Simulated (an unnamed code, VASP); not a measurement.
**TiO in VASP and in the unnamed code**

```
CELL_PARAMETERS angstrom
0.00000 2.30517 2.30517
2.30517 0.00000 2.30517
4.61034 4.61034 0.00000
ATOMIC_POSITIONS crystal
Ti 0.00000 0.00000 0.00000
Ti 0.00000 0.00000 0.50000
O 0.25000 0.25000 0.12500
O 0.25000 0.25000 0.62500
```

Alike in both runs: task single point; functional r2SCAN; k mesh 16 × 16 × 8; occupations gaussian, width 0.1 eV; collinear spin.

```csv
,VASP,unnamed code
version,VASP 6.6.1,unnamed code
potentials or method,"VASP PAW PBE potentials, release 64 (Ti_sv, O)","scalar-relativistic, plane waves, PAW"
plane-wave cutoff (eV),520,500
valence electrons in the cell,36,36
```

|  | VASP | unnamed code | unnamed code less VASP |
| --- | --- | --- | --- |
| gap on the k mesh at the Fermi level (eV) | none | none | - |
| pressure (GPa) | 1.0 | -0.2 | -1.14 |
| net moment per atom (μB) | 0.00 | 0.00 | 0.000 |
| size of the moment on the site where the two differ most (μB) | 0.03 | 0.12 | +0.085 |

VASP's potentials were made for PBE, not for r2SCAN. Site moments also hang on the region over which each program counts them. A gap of «none» marks a metal or a gap that the smearing closes. The unnamed code's warnings: stability check not made.

How long it took:

- unnamed code: 69 s of wall time on 1 thread of an Intel Xeon 6975P-C (Granite Rapids), started by `dft run input.yaml --threads 1 --pin off --max-ram 2560MiB --backend cpu --events-out ev --progress --plain --runs-dir out`.

Each time is that of a single run on a shared host, so it is rough. A time includes anything else that the run computed. The unnamed code was a development build. These times show the scale of the cost.
